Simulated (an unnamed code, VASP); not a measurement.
**Two plane-wave programs on Ga3SbSe4**

```
CELL_PARAMETERS angstrom
-3.69916 3.69916 3.69916
3.69916 -3.69916 3.69916
3.69916 3.69916 -3.69916
ATOMIC_POSITIONS crystal
Sb 0.00000 0.00000 0.00000
Se 0.38040 0.38040 0.38040
Se 0.61960 0.00000 0.00000
Se 0.00000 0.00000 0.61960
Se 0.00000 0.61960 0.00000
Ga 0.00000 0.50000 0.50000
Ga 0.50000 0.00000 0.50000
Ga 0.50000 0.50000 0.00000
```

Alike in both runs: task single point; functional r2SCAN; k mesh 7 × 7 × 7; no spin polarisation.

|  | VASP | unnamed code |
| --- | --- | --- |
| version | VASP 6.6.1 | unnamed code |
| potentials or method | VASP PAW PBE potentials, release 64 (Sb, Se, Ga_d) | PAW plane waves |
| plane-wave cutoff (eV) | 550 | 500 |
| occupations | fermi-dirac, width 0.1 eV | fermi-dirac |
| valence electrons in the cell | 68 | 118 |

|  | VASP | unnamed code | unnamed code less VASP |
| --- | --- | --- | --- |
| pressure (GPa) | 3.7 | 3.6 | -0.06 |
| rms of the force components (eV/Å) | 0.392 | 0.378 | -0.0138 |

VASP's potentials were made for PBE, not for r2SCAN. Atom by atom the forces differ by 0.014 eV/Å (rms over components). VASP's potentials hold 68 valence electrons a cell and the unnamed code's 118, so a difference there can come from the potentials and not from the codes.

Neither program's run includes spin-orbit coupling.

Run times:

- unnamed code: 118 s of wall time on 1 thread of an Intel Xeon 6975P-C (Granite Rapids), started by `dft run input.yaml --threads 1 --pin off --max-ram 2560MiB --backend cpu --events-out ev --progress --plain --runs-dir out`.

Each run was timed once on a shared host, so it is rough. A time includes anything else that the run computed. The unnamed code was a development build. These times show the scale of the cost.
